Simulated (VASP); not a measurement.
# NdH3 (Pm-3m) in VASP: single point with PBE

Aim: the single point of NdH3 with PBE.

Program: VASP 6.6.1. These are calculated values, not measurements. Logs are shortened: lines on timing, memory, paths and dates and some standing lists are left out, and cuts for length are marked.

## (1) The cell of the first run

The structure is cubic, space group Pm-3m (No. 221). The conventional cell has a = 3.769 Å, b = 3.769 Å, c = 3.769 Å, α = 90.00°, β = 90.00°, γ = 90.00°. Within 2.5 Å of Nd (site symmetry m-3m) lie 6 H at 1.88 Å. H (site symmetry 4/mmm) has 2 Nd at 1.88 Å within 2.5 Å.

## (2) Single point, PBE

INCAR reads:

```
PREC = Accurate
ENCUT = 520
EDIFF = 1E-6
ISMEAR = 0
SIGMA = 0.1
LREAL = False
LASPH = True
NELM = 100
ALGO = Normal
ISIF = 2
LWAVE = False
LCHARG = True
GGA = PE
LELF = True
LVHAR = True
NBANDS = 16
```

KPOINTS reads:

```
regular mesh
0
Gamma
  4 4 4
```

POSCAR reads:

```
NdH3
1.0
    3.7688803800      0.0000000000      0.0000000000
    0.0000000000      3.7688803800      0.0000000000
    0.0000000000      0.0000000000      3.7688803800
Nd H
1 3
Direct
    0.5000000000      0.5000000000      0.5000000000
    0.0000000000      0.5000000000      0.5000000000
    0.5000000000      0.0000000000      0.5000000000
    0.5000000000      0.5000000000      0.0000000000
```

Potentials or basis: VASP PAW PBE potentials, release 64 (Nd, H).

Run with:

```sh
$ cat potpaw_PBE.64/Nd/POTCAR potpaw_PBE.64/H/POTCAR > POTCAR
$ mpirun -np 1 vasp_std > vasp.out
```

OUTCAR:

```text
PREC = Accurate
   ENCUT = 520
   EDIFF = 1E-6
   ISMEAR = 0
   LREAL = False
   LASPH = True
   NELM = 100
   ISIF = 2
   GGA = PE

 ion  position               nearest neighbor table
   1  0.500  0.500  0.500-   2 1.88   3 1.88   4 1.88   4 1.88   3 1.88   2 1.88
   2  0.000  0.500  0.500-   1 1.88   1 1.88
   3  0.500  0.000  0.500-   1 1.88   1 1.88
   4  0.500  0.500  0.000-   1 1.88   1 1.88

  LATTYP: Found a simple cubic cell.
 ALAT       =     3.7688803800

  Lattice vectors:

 A1 = (   3.7688803800,   0.0000000000,   0.0000000000)
 A2 = (   0.0000000000,   3.7688803800,   0.0000000000)
 A3 = (   0.0000000000,   0.0000000000,   3.7688803800)

Analysis of symmetry for initial positions (statically):
=====================================================================
 Subroutine PRICEL returns:
 Original cell was already a primitive cell.

 Routine SETGRP: Setting up the symmetry group for a
 simple cubic supercell.

 Subroutine GETGRP returns: Found 48 space group operations
 (whereof 48 operations were pure point group operations)
 out of a pool of 48 trial point group operations.

The static configuration has the point symmetry O_h .

Analysis of symmetry for dynamics (positions and initial velocities):
=====================================================================
 Subroutine PRICEL returns:
 Original cell was already a primitive cell.

 Routine SETGRP: Setting up the symmetry group for a
 simple cubic supercell.

 Subroutine GETGRP returns: Found 48 space group operations
 (whereof 48 operations were pure point group operations)
 out of a pool of 48 trial point group operations.

The dynamic configuration has the point symmetry O_h .

 Subroutine INISYM returns: Found 48 space group operations
 (whereof 48 operations are pure point group operations),
 and found     1 'primitive' translations

----------------------------------------------------------------------------------------

                                     Primitive cell

  volume of cell :      53.5349

  direct lattice vectors                    reciprocal lattice vectors
     3.768880380  0.000000000  0.000000000     0.265330788  0.000000000  0.000000000
     0.000000000  3.768880380  0.000000000     0.000000000  0.265330788  0.000000000
     0.000000000  0.000000000  3.768880380     0.000000000  0.000000000  0.265330788

  length of vectors
     3.768880380  3.768880380  3.768880380     0.265330788  0.265330788  0.265330788

  position of ions in fractional coordinates (direct lattice)
     0.500000000  0.500000000  0.500000000
     0.000000000  0.500000000  0.500000000
     0.500000000  0.000000000  0.500000000
     0.500000000  0.500000000  0.000000000

  ion indices of the primitive-cell ions
   primitive index   ion index
                 1           1
                 2           2
                 3           3
                 4           4

----------------------------------------------------------------------------------------

 KPOINTS: regular mesh

Automatic generation of k-mesh.
 Grid dimensions read from file:
 generate k-points for:    4    4    4

 Generating k-lattice:

  Cartesian coordinates                     Fractional coordinates (reciprocal lattice)
     0.066332697  0.000000000  0.000000000     0.250000000  0.000000000  0.000000000
     0.000000000  0.066332697  0.000000000     0.000000000  0.250000000  0.000000000
     0.000000000  0.000000000  0.066332697     0.000000000  0.000000000  0.250000000

  Length of vectors
     0.066332697  0.066332697  0.066332697

  Shift w.r.t. Gamma in fractional coordinates (k-lattice)
     0.000000000  0.000000000  0.000000000

 Subroutine IBZKPT returns following result:
 ===========================================

 Found     10 irreducible k-points:

 Following reciprocal coordinates:
            Coordinates               Weight
  0.000000  0.000000  0.000000      1.000000
  0.250000  0.000000  0.000000      6.000000
  0.500000  0.000000  0.000000      3.000000
  0.250000  0.250000  0.000000     12.000000
  0.500000  0.250000  0.000000     12.000000
  0.500000  0.500000  0.000000      3.000000
  0.250000  0.250000  0.250000      8.000000
  0.500000  0.250000  0.250000     12.000000
  0.500000  0.500000  0.250000      6.000000
  0.500000  0.500000  0.500000      1.000000
   k-points           NKPTS =     10   k-points in BZ     NKDIM =     10   number of bands    NBANDS=     16
   number of dos      NEDOS =    301   number of ions     NIONS =      4
   total plane-waves  NPLWV =  21952
   dimension x,y,z NGX =    28 NGY =   28 NGZ =   28
   dimension x,y,z NGXF=    56 NGYF=   56 NGZF=   56
   ions per type =               1   3
   NGX,Y,Z   is equivalent  to a cutoff of  12.35, 12.35, 12.35 a.u.
   NGXF,Y,Z  is equivalent  to a cutoff of  24.70, 24.70, 24.70 a.u.
 SYSTEM =  unknown system
   PREC   = accura    normal or accurate (medium, high low for compatibility)
   ISTART =      0    job   : 0-new  1-cont  2-samecut
   ICHARG =      2    charge: 1-file 2-atom 10-const
   ISPIN  =      1    spin polarized calculation?
   LNONCOLLINEAR =      F non collinear calculations
   LSORBIT =      F    spin-orbit coupling
   LASPH  =      T    aspherical Exc in radial PAW
   ENCUT  =  520.0 eV  38.22 Ry    6.18 a.u.   7.01  7.01  7.01*2*pi/ulx,y,z
   NELM   =    100;   NELMIN=  2; NELMDL= -5     # of ELM steps
   EDIFF  = 0.1E-05   stopping-criterion for ELM
   LREAL  =      F    real-space projection
   EDIFFG = 0.1E-04   stopping-criterion for IOM
   NSW    =      0    number of steps for IOM
   IBRION =     -1    ionic relax: 0-MD 1-quasi-New 2-CG
   NFREE  =      0    steps in history (QN), initial steepest desc. (CG)
   ISIF   =      2    stress and relaxation
   ISYM   =      2    0-nonsym 1-usesym 2-fastsym
   POTIM  = 0.5000    time-step for ionic-motion
   TEBEG  =    0.0;   TEEND  =   0.0 temperature during run
   PSTRESS=    0.0 pullay stress
   NELECT =      17.0000    total number of electrons
   NUPDOWN=      -1.0000    fix difference up-down
   EMIN   =  10.00;   EMAX   =-10.00  energy-range for DOS
   EFERMI =   0.00;   METHOD = LEGACY
   ISMEAR =     0;   SIGMA  =   0.10  broadening in eV -4-tet -1-fermi 0-gaus
   EFERMI_NEDOS =   21; number of points for ismear=-14 and -15
   IALGO  =     38    algorithm
   IMIX   =      4    mixing-type and parameters
     AMIX     =   0.40;   BMIX     =  1.00
     AMIX_MAG =   1.60;   BMIX_MAG =  1.00
  volume/ion in A,a.u.               =      13.38        90.32
  Fermi-wavevector in a.u.,A,eV,Ry     =   1.116894  2.110624 16.972630  1.247453
  Thomas-Fermi vector in A             =   2.253512
   LORBIT       =      0    0 simple, 1 ext, 2 COOP (PROOUT), +10 PAW based schemes
   GGA     = PE    functional components
   LHFCALC =     F    Hartree Fock is set to
   AEXX    =    0.0000 exact exchange contribution
   IVDW    =     0    specifies the selected vdW correction
   LEPSILON=     F    determine dielectric tensor
   LRPA    =     F    only Hartree local field effects (RPA)
 non-spin polarized calculation
 Gauss-broadening in eV      SIGMA  =   0.10
  energy-cutoff  :      520.00
  volume of cell :       53.53
 maximum number of plane-waves:      1472
   NGX = 15   NGY = 15   NGZ = 15

 number of electron      16.9999985 magnetization

 Free energy of the ion-electron system (eV)
  ---------------------------------------------------
  ext. energy  EPLUGINS =         0.00000000
  ---------------------------------------------------
  free energy    TOTEN  =       -12.99758636 eV

  energy without entropy =      -12.84114725  energy(sigma->0) =      -12.91936680

 E-fermi :   1.9979     XC(G=0):  -8.5546

 val. band max:        1.9973607702   @ k =   0.5000   0.2500   0.2500
 cond. band min:       2.0038401124   @ k =   0.2500   0.2500   0.2500
 fundamental gap:      0.0064793422
 Fermi energy:         1.9978813337

 k-point     1 :       0.0000    0.0000    0.0000
  band No.  band energies     occupation
      1     -34.7466      2.00000
      2     -15.8053      2.00000
      3     -15.8053      2.00000
      4     -15.8053      2.00000
      5      -3.6654      2.00000
      6      -3.2586      2.00000
[... 8 lines left out ...]
     15       7.3155      0.00000
     16       7.3155      0.00000

 k-point     2 :       0.2500    0.0000    0.0000
  band No.  band energies     occupation
      1     -34.7209      2.00000
      2     -16.2955      2.00000
      3     -15.7827      2.00000
      4     -15.7827      2.00000
      5      -3.3338      2.00000
      6      -3.1703      2.00000
[... 8 lines left out ...]
     15       5.9451      0.00000
     16       5.9451      0.00000

 k-point     3 :       0.5000    0.0000    0.0000
  band No.  band energies     occupation
      1     -34.6948      2.00000
      2     -16.7277      2.00000
      3     -15.7599      2.00000
      4     -15.7599      2.00000
      5      -3.0958      2.00000
      6      -3.0778      2.00000
[... 8 lines left out ...]
     15       5.0472      0.00000
     16       5.0472      0.00000

 k-point     4 :       0.2500    0.2500    0.0000
  band No.  band energies     occupation
      1     -34.6952      2.00000
      2     -16.2727      2.00000
      3     -16.2625      2.00000
      4     -15.7605      2.00000
      5      -3.1142      2.00000
      6      -1.5572      2.00000
[... 8 lines left out ...]
     15       4.0946      0.00000
     16       5.9858      0.00000
[... 58 lines left out ...]
 k-point     8 :       0.5000    0.2500    0.2500
  band No.  band energies     occupation
      1     -34.6439      2.00000
      2     -16.6652      2.00000
      3     -16.2172      2.00000
      4     -16.2090      2.00000
      5      -1.3040      2.00000
      6      -1.1827      2.00000
[... 8 lines left out ...]
     15       3.5164      0.00000
     16       4.1991      0.00000

 k-point     9 :       0.5000    0.5000    0.2500
  band No.  band energies     occupation
      1     -34.6183      2.00000
      2     -16.6341      2.00000
      3     -16.6341      2.00000
      4     -16.1866      2.00000
      5      -1.1251      2.00000
      6       0.5773      2.00000
[... 8 lines left out ...]
     15       3.0169      0.00000
     16       4.2541      0.00000

 k-point    10 :       0.5000    0.5000    0.5000
  band No.  band energies     occupation
      1     -34.5928      2.00000
      2     -16.6041      2.00000
      3     -16.6041      2.00000
      4     -16.6041      2.00000
      5       0.6287      2.00000
      6       0.6287      2.00000
[... 8 lines left out ...]
     15       3.8835      0.00000
     16       3.8835      0.00000

------------------------ aborting loop because EDIFF is reached ----------------------------------------

  FORCE on cell =-STRESS in cart. coord.  units (eV):
  Direction    XX          YY          ZZ          XY          YZ          ZX
  --------------------------------------------------------------------------------------
  -------------------------------------------------------------------------------------
  Total        7.2304830      7.2304830      7.2304830      0.0000000     -0.0000000     -0.0000000
  in kB      216.3918155    216.3918155    216.3918155      0.0000000     -0.0000000     -0.0000000
  external PRESSURE =     216.3918155 kB  Pullay stress =       0.0000000 kB

 VOLUME and BASIS-vectors are now :
 -----------------------------------------------------------------------------
  energy-cutoff  :      520.00
  volume of cell :       53.53
      direct lattice vectors                 reciprocal lattice vectors
     3.768880380  0.000000000  0.000000000     0.265330788  0.000000000  0.000000000
     0.000000000  3.768880380  0.000000000     0.000000000  0.265330788  0.000000000
     0.000000000  0.000000000  3.768880380     0.000000000  0.000000000  0.265330788

 POSITION                                       TOTAL-FORCE (eV/Angst)
 -----------------------------------------------------------------------------------
      1.88444      1.88444      1.88444         0.000000      0.000000      0.000000
      0.00000      1.88444      1.88444         0.000000      0.000000      0.000000
      1.88444      0.00000      1.88444         0.000000      0.000000      0.000000
      1.88444      1.88444      0.00000         0.000000      0.000000      0.000000
 -----------------------------------------------------------------------------------
    total drift:                                0.000000      0.000000      0.000000

  FREE ENERGIE OF THE ION-ELECTRON SYSTEM (eV)
  ---------------------------------------------------
  free  energy   TOTEN  =       -12.9975863558 eV

  energy  without entropy=      -12.8411472480  energy(sigma->0) =      -12.91936680
```

Run time: 48 s. Hardware: 1 thread of Intel Xeon 6975P-C, shared host; peak memory 0.16 GiB.

What came out:

| Quantity | Value |
| --- | --- |
| Free energy | -12.9976 eV |
| Pressure | 21.6 GPa |

Levels at points of the mesh, in eV from the Fermi level:
```csv
k point,band 4,band 5,band 6,band 7,band 8,band 9,band 10,band 11,band 12,band 13
"(0.00, 0.00, 0.00)",-17.80,-5.66,-5.26,-5.26,0.02,0.02,0.02,0.13,0.13,0.13
"(0.50, 0.00, 0.00)",-17.76,-5.09,-5.08,-1.64,-0.06,0.07,0.07,0.21,0.23,0.23
"(0.50, 0.50, 0.00)",-17.71,-4.84,-1.46,-1.46,-0.47,0.01,0.01,0.17,0.18,0.25
"(0.50, 0.50, 0.50)",-18.60,-1.37,-1.37,-1.37,0.08,0.16,0.16,0.16,0.37,0.37
```

Caveat: the k points lie up to 0.42 Å⁻¹ apart; spin-orbit coupling is left out, which moves the levels of the heavy elements; without U or exact exchange the f levels are misplaced, which can close gaps and shift moments and volumes.
